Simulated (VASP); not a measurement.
Write the native input for VASP 6.6.1 that does the following.

```
Task                   : single point
Functional             : PBE
Potentials or basis    : VASP PAW PBE potentials, release 64 (Ni)
Cutoff                 : 600 eV
k mesh                 : 22 × 22 × 22
Occupations            : fermi-dirac, width 0.1 eV
Spin                   : no spin polarisation
Dipole correction      : no
Further INCAR settings : ALGO = Normal; EDIFF = 1e-06; NBANDS = 11
```

The structure of Ni lies in POSCAR:

```
Ni
1.0
    2.3265230022      0.0000000000      0.0000000000
    0.0000000000      2.3265230022      0.0000000000
    0.0000000000      0.0000000000      2.3265230022
Ni
1
Direct
    0.0000000000      0.0000000000      0.0000000000
```

These files were run (other wordings do the same):

INCAR

```
PREC = Accurate ; ENCUT = 600
EDIFF = 1E-6 ; ISMEAR = -1
SIGMA = 0.1 ; LREAL = F
LASPH = T ; NELM = 120
ALGO = Normal ; ISIF = 2
LWAVE = F ; LCHARG = F
GGA = PE ; NBANDS = 11
GGA_COMPAT = F
```

KPOINTS

```
Automatic mesh
0
Gamma
  22 22 22
```

Potentials or basis: VASP PAW PBE potentials, release 64 (Ni).

The run is started by

```sh
$ cat potpaw_PBE.64/Ni/POTCAR > POTCAR
$ mpirun -np 1 vasp_std > vasp.out
```

Results of the run:

```json
{"Pressure": "-0.1 GPa", "Band gap on the k mesh": "zero (band 5 reaches 8.21 eV, above the bottom of band 6 at 6.96 eV)"}
```

Caveat: the run has no spin polarisation.

Run time: 35 s on 1 thread of Intel(R) Xeon(R) Platinum 8259CL CPU @ 2.50GHz (Skylake/Cascade Lake), with other jobs on the host, peak memory 0.17 GiB.
